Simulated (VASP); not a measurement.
# Ag in VASP: single point with PBE+D3(BJ)

Aim: the single point of Ag with PBE+D3(BJ).

All numbers are computed with VASP 6.6.1; they aren't measurements. Logs are shortened: lines on timing, memory, paths and dates and some standing lists are left out, and cuts for length are marked.

## Step 1: The cell of the first run

The cell holds a slab with vacuum, 12 atoms: a = 5.784 Å, b = 5.784 Å, c = 21.223 Å, α = 90.00°, β = 90.00°, γ = 60.00°.

## Step 2: Single point, PBE+D3(BJ)

INCAR reads:

```
SYSTEM = Ag
  PREC = Accurate
  ENCUT = 400
  EDIFF = 1E-6
  ISMEAR = 1
  SIGMA = 0.1
  LREAL = .False.
  LASPH = .True.
  NELM = 120
  ALGO = Normal
  ISIF = 2
  LWAVE = .False.
  LCHARG = .False.
  GGA = PE
  IVDW = 12
  NBANDS = 78
  GGA_COMPAT = .False.
  NELMDL = -8
```

KPOINTS reads:

```
regular mesh
0
Gamma
  6 6 1
  0 0 0
```

POSCAR reads:

```
Ag
1.0
    5.7841334701      0.0000000000      0.0000000000
    2.8920667351      5.0092065240      0.0000000000
    0.0000000000      0.0000000000     21.2227252020
Ag
12
Direct
    0.1666666700      0.1666666700      0.1177982600
    0.6666666700      0.1666666700      0.1177982600
    0.1666666700      0.6666666700      0.1177982600
    0.6666666700      0.6666666700      0.1177982600
    0.8333333300      0.3333333300      0.2290640100
    0.3333333300      0.3333333300      0.2290640100
    0.8333333300      0.8333333300      0.2290640100
    0.3333333300      0.8333333300      0.2290640100
    0.0002127675     -0.0000813810      0.3397946974
    0.5002020502     -0.0000503921      0.3397647948
   -0.0000032828      0.5000099739      0.3398101894
    0.5002471180      0.4998709916      0.3397919211
```

Potentials or basis: VASP PAW PBE potentials, release 64 (Ag).

Started as:

```
$ cat potpaw_PBE.64/Ag/POTCAR > POTCAR
$ mpirun -np 1 vasp_std > vasp.out
```

OUTCAR:

```text
SYSTEM = Ag
   PREC = Accurate
   ENCUT = 400
   EDIFF = 1E-6
   ISMEAR = 1
   LREAL = .False.
   LASPH = .True.
   NELM = 120
   ISIF = 2
   GGA = PE
   IVDW = 12
   NELMDL = -8
 IVDW          = 12

 ion  position               nearest neighbor table
   1  0.167  0.167  0.118-   6 2.89   5 2.89   8 2.89   4 2.89   4 2.89   2 2.89   2 2.89   3 2.89
                             3 2.89
   2  0.667  0.167  0.118-   5 2.89   6 2.89   7 2.89   3 2.89   3 2.89   1 2.89   1 2.89   4 2.89
                             4 2.89
   3  0.167  0.667  0.118-   8 2.89   7 2.89   6 2.89   2 2.89   2 2.89   4 2.89   4 2.89   1 2.89
                             1 2.89
   4  0.667  0.667  0.118-   7 2.89   8 2.89   5 2.89   1 2.89   1 2.89   3 2.89   3 2.89   2 2.89
                             2 2.89
   5  0.833  0.333  0.229-  12 2.88   9 2.88  11 2.88   2 2.89   1 2.89   4 2.89   8 2.89   8 2.89
                             6 2.89   6 2.89   7 2.89   7 2.89
   6  0.333  0.333  0.229-  10 2.88  11 2.88  12 2.88   1 2.89   2 2.89   3 2.89   7 2.89   7 2.89
                             5 2.89   5 2.89   8 2.89   8 2.89
   7  0.833  0.833  0.229-  10 2.88  11 2.88   9 2.88   4 2.89   3 2.89   2 2.89   6 2.89   6 2.89
                             8 2.89   8 2.89   5 2.89   5 2.89
   8  0.333  0.833  0.229-   9 2.88  10 2.88  12 2.88   3 2.89   4 2.89   1 2.89   5 2.89   5 2.89
                             7 2.89   7 2.89   6 2.89   6 2.89
   9  0.000  1.000  0.340-   8 2.88   5 2.88   7 2.88  12 2.89  11 2.89  10 2.89  10 2.89  11 2.89
                            12 2.89
  10  0.500  1.000  0.340-   7 2.88   6 2.88   8 2.88  11 2.89  12 2.89   9 2.89   9 2.89  12 2.89
                            11 2.89
  11  1.000  0.500  0.340-   7 2.88   6 2.88   5 2.88  12 2.89  10 2.89   9 2.89   9 2.89  10 2.89
                            12 2.89
  12  0.500  0.500  0.340-   5 2.88   6 2.88   8 2.88  11 2.89  10 2.89   9 2.89   9 2.89  10 2.89
                            11 2.89

  LATTYP: Found a hexagonal cell.
 ALAT       =     5.7841334701
 C/A-ratio  =     3.6691278498

  Lattice vectors:

 A1 = (  -2.8920667351,  -5.0092065240,   0.0000000000)
 A2 = (   5.7841334701,   0.0000000000,   0.0000000000)
 A3 = (   0.0000000000,   0.0000000000,  21.2227252020)

Analysis of symmetry for initial positions (statically):
=====================================================================
 Subroutine PRICEL returns:
 Original cell was already a primitive cell.

 Routine SETGRP: Setting up the symmetry group for a
 hexagonal supercell.

 Subroutine GETGRP returns: Found  1 space group operations
 (whereof  1 operations were pure point group operations)
 out of a pool of 24 trial point group operations.

The static configuration has the point symmetry C_1 .
[... 144 lines left out ...]
   EFERMI_NEDOS =   21; number of points for ismear=-14 and -15
   IALGO  =     38    algorithm
   IMIX   =      4    mixing-type and parameters
     AMIX     =   0.40;   BMIX     =  1.00
     AMIX_MAG =   1.60;   BMIX_MAG =  1.00
  volume/ion in A,a.u.               =      51.24       345.80
  Fermi-wavevector in a.u.,A,eV,Ry     =   0.980235  1.852375 13.073291  0.960860
  Thomas-Fermi vector in A             =   2.111149
   LORBIT       =      0    0 simple, 1 ext, 2 COOP (PROOUT), +10 PAW based schemes
   GGA     = PE    functional components
   LHFCALC =     F    Hartree Fock is set to
   AEXX    =    0.0000 exact exchange contribution
   IVDW    =    12    specifies the selected vdW correction
   LEPSILON=     F    determine dielectric tensor
   LRPA    =     F    only Hartree local field effects (RPA)
 non-spin polarized calculation
 Methfessel and Paxton  Order N= 1 SIGMA  =   0.10
  energy-cutoff  :      400.00
  volume of cell :      614.91
 maximum number of plane-waves:     11229
 NGX is ok and might be reduce to    40

 number of electron     131.9999961 magnetization

 Free energy of the ion-electron system (eV)
  ---------------------------------------------------
  ext. energy  EPLUGINS =         0.00000000
  ---------------------------------------------------
  free energy    TOTEN  =       -29.74044344 eV

  energy without entropy =      -29.73754848  energy(sigma->0) =      -29.73947845

 E-fermi :  -0.1888     XC(G=0):  -4.8556

 val. band max:       -0.2529967129   @ k =   0.3333   0.3333   0.0000
 cond. band min:      -0.1688033473   @ k =   0.3333   0.5000   0.0000
 fundamental gap:      0.0841933656
 Fermi energy:        -0.1888012437

 k-point     1 :       0.0000    0.0000    0.0000
  band No.  band energies     occupation
      1      -7.2864      2.00000
      2      -6.3191      2.00000
      3      -6.3190      2.00000
      4      -6.3190      2.00000
      5      -6.3152      2.00000
      6      -6.1650      2.00000
[... 1609 lines left out ...]
     77       5.4341      0.00000
     78       5.4342      0.00000

------------------------ aborting loop because EDIFF is reached ----------------------------------------

 Edisp (eV)   -4.84674

 E8    (eV) :    -2.2140

  FORCE on cell =-STRESS in cart. coord.  units (eV):
  Direction    XX          YY          ZZ          XY          YZ          ZX
  --------------------------------------------------------------------------------------
  -------------------------------------------------------------------------------------
  Total      -3.68902    -3.69064    -1.02513    -0.00198     0.00167    -0.00411
  in kB      -9.61198    -9.61620    -2.67104    -0.00516     0.00436    -0.01070
  external pressure =       -7.30 kB  Pullay stress =        0.00 kB

 VOLUME and BASIS-vectors are now :
 -----------------------------------------------------------------------------
  energy-cutoff  :      400.00
  volume of cell :      614.91
      direct lattice vectors                 reciprocal lattice vectors
     5.784133470  0.000000000  0.000000000     0.172886744 -0.099816208  0.000000000
     2.892066735  5.009206524  0.000000000     0.000000000  0.199632416  0.000000000
     0.000000000  0.000000000 21.222725202     0.000000000  0.000000000  0.047119302

 POSITION                                       TOTAL-FORCE (eV/Angst)
 -----------------------------------------------------------------------------------
      1.44603      0.83487      2.50000        -0.000025      0.000014      0.038736
      4.33810      0.83487      2.50000         0.000010      0.000000      0.038715
      2.89207      3.33947      2.50000        -0.000018      0.000007      0.038761
      5.78413      3.33947      2.50000        -0.000004     -0.000007      0.038723
      5.78413      1.66974      4.86136         0.000734     -0.000402     -0.035388
      2.89207      1.66974      4.86136        -0.000165      0.000709     -0.034644
      7.23017      4.17434      4.86136         0.001124     -0.000546     -0.035662
      4.33810      4.17434      4.86136         0.000099     -0.000492     -0.035433
      2.89306      5.00880      7.21137        -0.000134     -0.000696     -0.003731
      5.78516      5.00895      7.21073        -0.002177      0.001360     -0.001721
      7.23018      2.50465      7.21170         0.004040     -0.001588     -0.004793
      4.33916      2.50396      7.21131        -0.003484      0.001641     -0.003562
 -----------------------------------------------------------------------------------
    total drift:                                0.000030     -0.000011      0.003217

  FREE ENERGIE OF THE ION-ELECTRON SYSTEM (eV)
  ---------------------------------------------------
  free  energy   TOTEN  =       -34.5871794945 eV

  energy  without entropy=      -34.5842845389  energy(sigma->0) =      -34.58621451
```

OSZICAR:

```text
N       E                     dE             d eps       ncg     rms          rms(c)
DAV:   1     0.752593579052E+03    0.75259E+03   -0.52109E+04  3128   0.117E+03
DAV:   2     0.209781769954E+01   -0.75050E+03   -0.71166E+03  3512   0.275E+02
DAV:   3    -0.315475496856E+02   -0.33645E+02   -0.32919E+02  3334   0.550E+01
[... 17 lines left out ...]
DAV:  21    -0.297404206163E+02   -0.69807E-05   -0.89614E-07  2042   0.129E-03    0.549E-04
DAV:  22    -0.297404305179E+02   -0.99015E-05   -0.28346E-07  1920   0.104E-03    0.282E-04
DAV:  23    -0.297404394064E+02   -0.88885E-05   -0.26992E-07  1980   0.720E-04    0.145E-04
DAV:  24    -0.297404428379E+02   -0.34314E-05   -0.11534E-07  1932   0.377E-04    0.103E-04
DAV:  25    -0.297404434353E+02   -0.59745E-06   -0.13599E-08  2000   0.186E-04
   1 F= -.34587179E+02 E0= -.34586215E+02  d E =-.289496E-02
```

stdout:

```text
POSCAR found type information on POSCAR Ag
 POSCAR found :  1 types and      12 ions
 scaLAPACK will be used
 LDA part: xc-table for (Slater+PW92), standard interpolation
 POSCAR, INCAR and KPOINTS ok, starting setup
 FFT: planning ... GRIDC
 FFT: planning ... GRID_SOFT
 FFT: planning ... GRID
 WAVECAR not read
 entering main loop
```

Wall time 38 min (1 thread of Intel Xeon 8259CL, shared host); peak memory 0.75 GiB.

Results:

```
Free energy                : -34.5872 eV
Largest force              : 0.039 eV/Å
Band gap on the k mesh     : zero (bands 66 and 67 overlap by 0.68 eV)
Dispersion energy per atom : -0.404 eV
```

Forces in eV/Å, atoms in the order of the input:
```
Ag   0.000  0.000  0.039
Ag   0.000  0.000  0.039
Ag   0.000  0.000  0.039
Ag   0.000  0.000  0.039
Ag   0.001  0.000 -0.035
Ag   0.000  0.001 -0.035
Ag   0.001 -0.001 -0.036
Ag   0.000  0.000 -0.035
Ag   0.000 -0.001 -0.004
Ag  -0.002  0.001 -0.002
Ag   0.004 -0.002 -0.005
Ag  -0.003  0.002 -0.004
```

Caveat: there is no dipole correction, which matters where the two faces differ.

The gap in the log of VASP goes by the Fermi energy; the results here count the filled bands.